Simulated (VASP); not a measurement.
# AgCl (Pm-3m) in VASP: notebook, part 2 of 2

VASP 6.6.1.

## 3. Single point, r2SCAN

This run uses another cell than the first one, of 19.58 Å³/atom.

Contents of POSCAR:

```
AgCl
1.0
    3.3955880235      0.0000000000      0.0000000000
    0.0000000000      3.3955880235      0.0000000000
    0.0000000000      0.0000000000      3.3955880235
Ag Cl
1 1
Direct
    0.0000000000      0.0000000000      0.0000000000
    0.5000000000      0.5000000000      0.5000000000
```

Contents of INCAR.step1:

```
PREC = Accurate ; ENCUT = 520
ISMEAR = -1 ; SIGMA = 0.02
LREAL = False ; LASPH = True
NELM = 60 ; NBANDS = 16
GGA = PE ; ALGO = Normal
EDIFF = 1E-4 ; LWAVE = True
LCHARG = False
```

Contents of INCAR.step2:

```
PREC = Accurate ; ENCUT = 520
EDIFF = 1E-6 ; ISMEAR = -1
SIGMA = 0.02 ; LREAL = False
LASPH = True ; NELM = 60
ALGO = Normal ; ISIF = 2
LWAVE = False ; LCHARG = True
METAGGA = R2SCAN ; LMIXTAU = True
LELF = True ; LVHAR = True
NBANDS = 16 ; ISTART = 1
```

Contents of KPOINTS:

```
Automatic mesh
0
Gamma
  6 6 6
```

Potentials or basis: VASP PAW PBE potentials, release 64 (Ag, Cl).

On the command line:

```bash
cat potpaw_PBE.64/Ag/POTCAR potpaw_PBE.64/Cl/POTCAR > POTCAR
cp INCAR.step1 INCAR
mpirun -np 1 vasp_std > vasp.out
cp INCAR.step2 INCAR
mpirun -np 1 vasp_std > vasp.out
```

OUTCAR:

```text
PREC = Accurate
   ENCUT = 520
   EDIFF = 1E-6
   ISMEAR = -1
   LREAL = False
   LASPH = True
   NELM = 60
   ISIF = 2
   METAGGA = R2SCAN
   ISTART = 1

 ion  position               nearest neighbor table
   1  0.000  0.000  0.000-   2 2.94   2 2.94   2 2.94   2 2.94   2 2.94   2 2.94   2 2.94   2 2.94

   2  0.500  0.500  0.500-   1 2.94   1 2.94   1 2.94   1 2.94   1 2.94   1 2.94   1 2.94   1 2.94

  LATTYP: Found a simple cubic cell.
 ALAT       =     3.3955880235

  Lattice vectors:

 A1 = (   3.3955880235,   0.0000000000,   0.0000000000)
 A2 = (   0.0000000000,   3.3955880235,   0.0000000000)
 A3 = (   0.0000000000,   0.0000000000,   3.3955880235)

Analysis of symmetry for initial positions (statically):
=====================================================================
 Subroutine PRICEL returns:
 Original cell was already a primitive cell.

 Routine SETGRP: Setting up the symmetry group for a
 simple cubic supercell.

 Subroutine GETGRP returns: Found 48 space group operations
 (whereof 48 operations were pure point group operations)
 out of a pool of 48 trial point group operations.

The static configuration has the point symmetry O_h .

Analysis of symmetry for dynamics (positions and initial velocities):
=====================================================================
 Subroutine PRICEL returns:
 Original cell was already a primitive cell.

 Routine SETGRP: Setting up the symmetry group for a
 simple cubic supercell.

 Subroutine GETGRP returns: Found 48 space group operations
 (whereof 48 operations were pure point group operations)
 out of a pool of 48 trial point group operations.

The dynamic configuration has the point symmetry O_h .

 Subroutine INISYM returns: Found 48 space group operations
 (whereof 48 operations are pure point group operations),
 and found     1 'primitive' translations

[... 105 lines left out ...]
   EFERMI_NEDOS =   21; number of points for ismear=-14 and -15
   IALGO  =     38    algorithm
   IMIX   =      4    mixing-type and parameters
     AMIX     =   0.40;   BMIX     =  1.00
     AMIX_MAG =   1.60;   BMIX_MAG =  1.00
  volume/ion in A,a.u.               =      19.58       132.10
  Fermi-wavevector in a.u.,A,eV,Ry     =   1.263525  2.387717 21.721656  1.596497
  Thomas-Fermi vector in A             =   2.396878
   LORBIT       =      0    0 simple, 1 ext, 2 COOP (PROOUT), +10 PAW based schemes
   METAGGA = R2SCAN    functional components
   LHFCALC =     F    Hartree Fock is set to
   AEXX    =    0.0000 exact exchange contribution
   IVDW    =     0    specifies the selected vdW correction
   LEPSILON=     F    determine dielectric tensor
   LRPA    =     F    only Hartree local field effects (RPA)
 non-spin polarized calculation
  energy-cutoff  :      520.00
  volume of cell :       39.15
 maximum number of plane-waves:      1068
 NGX is ok and might be reduce to    28

 number of electron      18.0000002 magnetization

 Free energy of the ion-electron system (eV)
  ---------------------------------------------------
  ext. energy  EPLUGINS =         0.00000000
  ---------------------------------------------------
  free energy    TOTEN  =       -28.39891161 eV

  energy without entropy =      -28.39891161  energy(sigma->0) =      -28.39891161

 E-fermi :   4.5281     XC(G=0): -11.0630

 val. band max:        4.0112775680   @ k =   0.5000   0.0000   0.0000
 cond. band min:       5.1969847683   @ k =   0.0000   0.0000   0.0000
 fundamental gap:      1.1857072003
 Fermi energy:         4.5281218517

 k-point     1 :       0.0000    0.0000    0.0000
  band No.  band energies     occupation
      1     -11.3838      2.00000
      2       1.1793      2.00000
      3       1.1793      2.00000
      4       2.1696      2.00000
      5       2.1696      2.00000
      6       2.1696      2.00000
[... 357 lines left out ...]
      3      -0.6065      2.00000
      4      -0.6065      2.00000
      5       2.5023      2.00000
      6       2.5023      2.00000
[... 8 lines left out ...]
     15      22.9500      0.00000
     16      22.9500      0.00000

------------------------ aborting loop because EDIFF is reached ----------------------------------------

  FORCE on cell =-STRESS in cart. coord.  units (eV):
  Direction    XX          YY          ZZ          XY          YZ          ZX
  --------------------------------------------------------------------------------------
  -------------------------------------------------------------------------------------
  Total       -0.0275941     -0.0275941     -0.0275941     -0.0000000     -0.0000000      0.0000000
  in kB       -1.1292268     -1.1292268     -1.1292268     -0.0000000     -0.0000000      0.0000000
  external PRESSURE =      -1.1292268 kB  Pullay stress =       0.0000000 kB

 VOLUME and BASIS-vectors are now :
 -----------------------------------------------------------------------------
  energy-cutoff  :      520.00
  volume of cell :       39.15
      direct lattice vectors                 reciprocal lattice vectors
     3.395588024  0.000000000  0.000000000     0.294499802  0.000000000  0.000000000
     0.000000000  3.395588024  0.000000000     0.000000000  0.294499802  0.000000000
     0.000000000  0.000000000  3.395588024     0.000000000  0.000000000  0.294499802

 POSITION                                       TOTAL-FORCE (eV/Angst)
 -----------------------------------------------------------------------------------
      0.00000      0.00000      0.00000         0.000000      0.000000      0.000000
      1.69779      1.69779      1.69779         0.000000      0.000000      0.000000
 -----------------------------------------------------------------------------------
    total drift:                                0.000000      0.000000      0.000000

  FREE ENERGIE OF THE ION-ELECTRON SYSTEM (eV)
  ---------------------------------------------------
  free  energy   TOTEN  =       -28.3989116103 eV

  energy  without entropy=      -28.3989116103  energy(sigma->0) =      -28.39891161
```

OSZICAR.step1:

```text
N       E                     dE             d eps       ncg     rms          rms(c)
DAV:   1     0.102496052867E+03    0.10250E+03   -0.87352E+03   656   0.103E+03
DAV:   2    -0.177009712255E+01   -0.10427E+03   -0.95888E+02   808   0.224E+02
DAV:   3    -0.538559188143E+01   -0.36155E+01   -0.36071E+01   760   0.440E+01
DAV:   4    -0.540898610149E+01   -0.23394E-01   -0.23393E-01   824   0.381E+00
DAV:   5    -0.540925794210E+01   -0.27184E-03   -0.27184E-03   808   0.399E-01    0.590E+00
DAV:   6    -0.512726964580E+01    0.28199E+00   -0.35595E-01   744   0.853E+00    0.394E+00
DAV:   7    -0.511808070102E+01    0.91889E-02   -0.13539E-01   672   0.245E+00    0.215E+00
DAV:   8    -0.511482552045E+01    0.32552E-02   -0.70528E-03   752   0.849E-01    0.400E-01
DAV:   9    -0.511455773291E+01    0.26779E-03   -0.66164E-04   832   0.382E-01    0.525E-02
DAV:  10    -0.511458501046E+01   -0.27278E-04   -0.11009E-04   408   0.112E-01
   1 F= -.51145850E+01 E0= -.51145850E+01  d E =-.657617E-08
```

It took 51 s on 1 thread of AMD EPYC 9755, shared host; peak memory 0.13 GiB.

Results:

```
Free energy            : -28.3989 eV
Pressure               : -0.1 GPa
Band gap on the k mesh : 1.19 eV (least direct gap 2.86 eV)
```

Caveat: the structure was generated, so it needn't be the stable form of AgCl; the PAW data sets were made with another functional, which shifts forces and pressure a little.
